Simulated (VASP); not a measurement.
**V4O: single point with PBE**

V4O, a slab with vacuum:

```
CELL_PARAMETERS angstrom
2.99718 0.00000 0.00000
0.00000 2.99718 0.00000
0.00000 0.00000 21.33338
ATOMIC_POSITIONS crystal
V 0.50000 0.50000 0.18750
V 0.00000 0.00000 0.25775
V 0.50000 0.50000 0.32672
V 0.00000 0.00000 0.39063
O 0.37500 0.37500 0.50078
```

```yaml
Program: VASP 6.6.1
Task: single point
Functional: PBE
Potentials_or_basis: VASP PAW PBE potentials, release 64 (V_sv, O)
Cutoff: 520 eV
k_mesh: 9 × 9 × 1
Occupations: gaussian, width 0.1 eV
Spin: no spin polarisation
Dipole_correction: yes
Further_INCAR_settings: ALGO = Normal; EDIFF = 1e-06; NBANDS = 37
```

```
Largest force          : 3.146 eV/Å
Band gap on the k mesh : zero (bands 29 and 30 overlap by 0.34 eV)
```

Forces in eV/Å, atoms in the order of the input:
```
V    0.010  0.010  0.607
V   -0.001 -0.001 -0.602
V   -0.079 -0.079 -0.594
V    0.384  0.384  3.099
O   -0.313 -0.313 -2.509
```

Levels at points of the mesh, in eV from the Fermi level:
```
           k point  band 25  band 26  band 27  band 28  band 29  band 30  band 31  band 32  band 33  band 34
(0.00, 0.00, 0.00)    -0.07    -0.01     0.13     0.15     0.15     0.21     0.21     0.37     0.40     0.93
```

It took 9.2 min on 1 thread of Oxide Virtual Turin-like Processor (shared host), peak memory 0.33 GiB.

Caveat: the run has no spin polarisation. With open d or f shells a metallic result of PBE can be an artefact of self-interaction; +U or a hybrid may open a gap.
